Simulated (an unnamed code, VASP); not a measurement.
**Al2BP3: VASP beside the unnamed code**

INCAR

```
SYSTEM = Al2BP3
ALGO = Normal
EDIFF = 1E-7
ENCUT = 520
GGA = PE
ISIF = 2
ISMEAR = -1
LASPH = .True.
LCHARG = .True.
LELF = .True.
LREAL = .False.
LVHAR = .True.
LWAVE = .False.
NBANDS = 21
NELM = 60
PREC = Accurate
SIGMA = 0.02
```

File KPOINTS:

```
k-points
0
Gamma
  12 12 4
  0 0 0
```

The input POSCAR:

```
Al2BP3
1.0
    3.6565496871      0.0000000000      0.0000000000
   -1.8282748435      3.1666649192      0.0000000000
    0.0000000000      0.0000000000      9.1355759297
B Al P
1 2 3
Direct
    0.0000000000      0.0000000000      0.0065573311
    0.6666666667      0.3333333333      0.6794979474
    0.3333333333      0.6666666667      0.3226273278
    0.6666666667      0.3333333333      0.9388719397
    0.3333333333      0.6666666667      0.5798333975
    0.0000000000      0.0000000000      0.2226120566
```

Input for the unnamed code:

```yaml
crystal:
  lattice:
    - [3.6565496871, 0.0, 0.0]
    - [-1.8282748435, 3.1666649192, 0.0]
    - [0.0, 0.0, 9.1355759297]
  atoms:
    - { symbol: B, position: [0.0, 0.0, 0.0065573311] }
    - { symbol: Al, position: [0.6666666667, 0.3333333333, 0.6794979474] }
    - { symbol: Al, position: [0.3333333333, 0.6666666667, 0.3226273278] }
    - { symbol: P, position: [0.6666666667, 0.3333333333, 0.9388719397] }
    - { symbol: P, position: [0.3333333333, 0.6666666667, 0.5798333975] }
    - { symbol: P, position: [0.0, 0.0, 0.2226120566] }
kpoints:
  mp_grid: { grid: [12, 12, 4] }
  band_path:
    path:
      - [[0.0, 0.0, 0.0], [0.5, -1.396390525339e-17, -9.793185559989e-36], [0.3333333333333, 0.3333333333333, -1.958637111998e-35], [0.0, 0.0, 0.0], [4.75637112696e-105, 1.00978959939e-52, 0.5], [0.5, -1.396390525339e-17, 0.5], [0.3333333333333, 0.3333333333333, 0.5], [4.75637112696e-105, 1.00978959939e-52, 0.5]]
      - [[0.5, -1.396390525339e-17, 0.5], [0.5, -1.396390525339e-17, -9.793185559989e-36]]
      - [[0.3333333333333, 0.3333333333333, 0.5], [0.3333333333333, 0.3333333333333, -1.958637111998e-35]]
    npoints: 10
hamiltonian:
  xc: pbe
scf:
  occupations: { method: fermi_dirac, width: 0.02 }
  n_extra_bands: 5
output:
  forces: true
  stress: true
  eigenvalues: true
```

Alike in both runs: task single point; functional PBE; k mesh 12 × 12 × 4; occupations fermi-dirac, width 0.02 eV; no spin polarisation.

|  | VASP | unnamed code |
| --- | --- | --- |
| version | VASP 6.6.1 | unnamed code |
| potentials or method | VASP PAW PBE potentials, release 64 (B, Al, P) | plane waves, PAW |
| plane-wave cutoff (eV) | 520 | 420 |
| valence electrons in the cell | 24 | 24 |

The unnamed code gave:

* gap on the k mesh at the Fermi level (eV): 1.07
* pressure (GPa): 1.2
* traceless stress, the component that is largest in VASP (GPa): 0.17
* rms of the force components (eV/Å): 0.049

Q: Which values does VASP return?

A: gap on the k mesh at the Fermi level (eV): 1.06; pressure (GPa): 1.1; traceless stress, the component that is largest in VASP (GPa): 0.14; rms of the force components (eV/Å): 0.048.

Atom by atom the forces differ by 0.003 eV/Å (rms over components).

Cost of the runs:

|  | VASP | unnamed code |
| --- | --- | --- |
| wall time | not given | 5 s |
| run on | 1 core | 4 threads |
| processor | AMD EPYC 9R45 (Zen 5) | AMD EPYC 7R43 (Zen 3) |
| launch command | `mpirun -np 1 vasp_std > vasp.out` | `dft run input.yaml --threads 4 --pin off --max-ram 6451MiB --backend cpu --events-out ev --progress --plain --runs-dir out` |

Each run was timed once on a host shared with other jobs, which can slow it. A time includes anything else that the run computed. The unnamed code was a development build. These times show the scale of the cost.
